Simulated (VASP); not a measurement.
A run of VASP 6.6.1 is set up as follows.

File INCAR:

```
SYSTEM = WS2
ALGO     = Normal         ! electronic algorithm
EDIFF    = 1E-7           ! SCF threshold, eV
ENCUT    = 520            ! plane-wave cutoff, eV
GGA      = RP             ! functional
ISIF     = 2              ! what is computed and relaxed
ISMEAR   = -1             ! smearing method
LASPH    = .True.         ! aspherical terms in the spheres
LCHARG   = .False.        ! write CHGCAR
LREAL    = .False.        ! projectors in reciprocal space
LWAVE    = .False.        ! write WAVECAR
NBANDS   = 35             ! bands
NELM     = 80             ! most SCF steps
PREC     = Accurate       ! precision mode
SIGMA    = 0.05           ! smearing width, eV
```

File KPOINTS:

```
k-points
0
Gamma
  10 10 3
  0 0 0
```

File POSCAR:

```
WS2
1.0
    3.1800000000      0.0000000000      0.0000000000
   -1.5900000000      2.7539607840      0.0000000000
    0.0000000000      0.0000000000     12.5000000000
W S
2 4
Direct
    0.6666666667      0.3333333333      0.7500000000
    0.3333333333      0.6666666667      0.2500000000
    0.6666666667      0.3333333333      0.3750000000
    0.3333333333      0.6666666667      0.8750000000
    0.6666666667      0.3333333333      0.1250000000
    0.3333333333      0.6666666667      0.6250000000
```

Potentials or basis: VASP PAW PBE potentials, release 64 (W_sv, S).

Command:

```sh
$ cat potpaw_PBE.64/W_sv/POTCAR potpaw_PBE.64/S/POTCAR > POTCAR
$ mpirun -np 1 vasp_std > vasp.out
```

Estimate the largest force.

0.202 eV/Å.

Estimate the band gap on the k mesh.

1.19 eV (least direct gap 2.09 eV).

What does it give for the pressure?

4.8 GPa.

Stress tensor (GPa, compression positive):
```
4.20 0.00 0.00
0.00 4.20 0.00
0.00 0.00 6.12
```

Caveat: the cell stands under pressure; the PAW data sets were made with another functional, which shifts forces and pressure a little; spin-orbit coupling is left out, which moves the levels of the heavy elements; this functional lacks dispersion, which binds layers or chains, so the pressure and a relaxed spacing across them are unreliable. A hybrid or GW would open this gap; RPBE tends to underestimate it.

Time and hardware: the RPBE single point behind this (6 atoms in its input) took 80 s of wall time on one MPI rank of Intel Xeon Platinum 8259CL (Skylake/Cascade Lake). The host was shared, so the time is rough.
